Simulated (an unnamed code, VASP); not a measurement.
**Si12HO24: VASP beside the unnamed code**

```
Si O H
1.0
     9.83160    0.00000    0.00000
    -4.91580    8.51442    0.00000
     0.00000    0.00000   10.81820
Si O H
24 48 2
Direct
  0.27091 0.00944 0.16550
  0.99856 0.25925 0.33637
  0.22933 0.23504 0.99739
  0.25370 0.99438 0.68573
  0.99431 0.26059 0.82640
  0.20833 0.19465 0.51533
  0.26215 0.49759 0.17186
  0.00711 0.77124 0.32831
  0.22354 0.72729 0.00550
  0.26694 0.49253 0.65932
  0.99649 0.75556 0.84437
  0.23417 0.73800 0.49996
  0.76792 0.00277 0.16378
  0.51505 0.29097 0.32639
  0.73548 0.23561 0.99475
  0.75003 0.99455 0.66432
  0.49888 0.26944 0.83240
  0.72707 0.23407 0.49922
  0.78748 0.50967 0.15735
  0.50148 0.77123 0.33065
  0.73061 0.73211 0.99894
  0.76900 0.50175 0.66626
  0.48924 0.75492 0.83325
  0.73597 0.73346 0.49493
  0.05860 0.18518 0.44266
  0.29100 0.36665 0.10583
  0.13986 0.42674 0.28700
  0.20098 0.07202 0.05775
  0.40663 0.37046 0.36153
  0.43265 0.15393 0.22174
  0.06371 0.20181 0.93799
  0.29612 0.36022 0.59451
  0.13300 0.42064 0.76628
  0.14410 0.05346 0.61928
  0.36189 0.29747 0.88893
  0.42737 0.13829 0.72276
  0.06984 0.70057 0.43567
  0.29760 0.87258 0.10479
  0.14592 0.93956 0.27920
  0.19259 0.56569 0.06918
  0.37255 0.80406 0.39559
  0.42818 0.64217 0.22065
  0.04846 0.68117 0.95653
  0.28315 0.87212 0.60503
  0.15738 0.91483 0.81137
  0.21075 0.57530 0.55682
  0.34646 0.77304 0.89053
  0.42976 0.62465 0.72306
  0.56750 0.21997 0.44184
  0.81147 0.37133 0.09998
  0.67410 0.44153 0.27610
  0.70480 0.07084 0.05440
  0.85988 0.28539 0.39199
  0.93376 0.13888 0.21914
  0.56888 0.20975 0.94328
  0.79694 0.36519 0.60909
  0.63625 0.43348 0.77449
  0.68561 0.06528 0.55787
  0.85949 0.29280 0.88103
  0.91655 0.12769 0.71992
  0.56894 0.69340 0.43072
  0.79194 0.86293 0.10843
  0.63998 0.93597 0.27617
  0.70678 0.56830 0.05478
  0.86888 0.79646 0.38702
  0.95056 0.65389 0.20975
  0.56444 0.70114 0.94373
  0.78059 0.86180 0.60293
  0.62066 0.92217 0.77498
  0.71032 0.57133 0.55464
  0.86155 0.79387 0.88926
  0.93329 0.63874 0.72500
  0.46868 0.48258 0.38186
  0.29265 0.13515 0.44220
```

Alike in both runs: functional PBE; dispersion D3(BJ); k mesh 1 × 1 × 1; occupations gaussian, width 0.02 eV; no spin polarisation.

The unnamed code relaxed the structure, and its values are those at the end. VASP's run is a single point on that final structure, the one shown.

|  | VASP | unnamed code |
| --- | --- | --- |
| version | VASP 6.6.1 | unnamed code |
| potentials or method | VASP PAW PBE potentials, release 64 (Si, O, H) | scalar-relativistic, plane waves, PAW |
| plane-wave cutoff (eV) | 520 | 420 |
| valence electrons in the cell | 386 | 386 |

|  | VASP | unnamed code | unnamed code less VASP |
| --- | --- | --- | --- |
| gap on the k mesh at the Fermi level (eV) | 5.31 | 5.31 | +0.001 |
| rms of the force components (eV/Å) | 0.012 | 0.001 | -0.0107 |

The k mesh is coarse, so the values compare programs but aren't converged.

Cost of the runs:

|  | VASP | unnamed code |
| --- | --- | --- |
| wall time | not given | 253 s |
| run on | 1 core | 4 threads |
| processor | AMD EPYC 7R43 (Zen 3) | AMD EPYC 7R43 (Zen 3) |
| launch command | `mpirun -np 1 vasp_gam > vasp.out` | `dft run input.yaml --threads 4 --pin off --max-ram 16384MiB --backend cpu --events-out ev --progress --plain --runs-dir out` |

Each run was timed once on a host shared with other jobs, which can slow it. The unnamed code's time covers its whole relaxation, of 36 steps. The unnamed code was a development build. These times show the scale of the cost.
